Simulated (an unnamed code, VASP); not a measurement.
Two plane-wave programs on Al3Cu

Contents of INCAR:

```
SYSTEM = Al3Cu
ALGO = Fast
EDIFF = 1E-6
ENCUT = 520
GGA = PS
ISIF = 2
ISMEAR = 0
LASPH = .TRUE.
LCHARG = .FALSE.
LREAL = .FALSE.
LWAVE = .FALSE.
NBANDS = 18
NELM = 60
PREC = Accurate
SIGMA = 0.15
```

Contents of KPOINTS:

```
k-points
0
G
  18 18 8
  0 0 0
```

Contents of POSCAR:

```
Al3Cu
1.0
    2.8177655915      0.0000000000      0.0000000000
    0.0000000000      2.8177655915      0.0000000000
    0.0000000000      0.0000000000      7.3988353526
Al Cu
3 1
Direct
    0.0000000000      0.0000000000      0.5000000000
    0.5000000000      0.5000000000      0.2206884206
    0.5000000000      0.5000000000      0.7793115794
    0.0000000000      0.0000000000      0.0000000000
```

Input for the unnamed code:

```yaml
crystal:
  lattice:
    - [2.8177655915, 0.0, 0.0]
    - [0.0, 2.8177655915, 0.0]
    - [0.0, 0.0, 7.3988353526]
  atoms:
    - { symbol: Al, position: [0.0, 0.0, 0.5] }
    - { symbol: Al, position: [0.5, 0.5, 0.2206884206] }
    - { symbol: Al, position: [0.5, 0.5, 0.7793115794] }
    - { symbol: Cu, position: [0.0, 0.0, 0.0] }
basis:
  ecutwfc: 420
kpoints:
  mp_grid: { grid: [18, 18, 8] }
hamiltonian:
  xc: pbesol
scf:
  occupations: { method: gaussian, width: 0.15 }
output:
  forces: true
  stress: true
  eigenvalues: true
```

Alike in both runs: task single point; functional PBEsol; k mesh 18 × 18 × 8; occupations gaussian, width 0.15 eV; no spin polarisation.

|  | VASP | unnamed code |
| --- | --- | --- |
| version | VASP 6.6.1 | unnamed code |
| potentials or method | VASP PAW PBE potentials, release 64 (Al, Cu) | scalar-relativistic, plane waves, PAW |
| plane-wave cutoff (eV) | 520 | 420 |
| valence electrons in the cell | 20 | 28 |

```tsv
	VASP	unnamed code	unnamed code less VASP
gap on the k mesh at the Fermi level (eV)	none	none	-
pressure (GPa)	0.3	0.0	-0.29
traceless stress, the component that is largest in VASP (GPa)	3.29	3.31	+0.017
rms of the force components (eV/Å)	0.013	0.005	-0.0079
```

VASP's potentials were made for PBE, not for PBEsol. Atom by atom the forces differ by 0.008 eV/Å (rms over components). A gap of «none» marks a metal or a gap that the smearing closes. VASP's potentials hold 20 valence electrons a cell and the unnamed code's 28, so a difference there can come from the potentials and not from the codes.

How long it took:

- unnamed code: 29 s of wall time on 1 thread of an Arm Neoverse N1, started by `dft run input.yaml --threads 1 --pin off --max-ram 2560MiB --backend cpu --events-out ev --progress --plain --runs-dir out`.

Each time is that of a single run on a shared host, so it is rough. A run may also have computed things that aren't shown. The unnamed code was a development build.
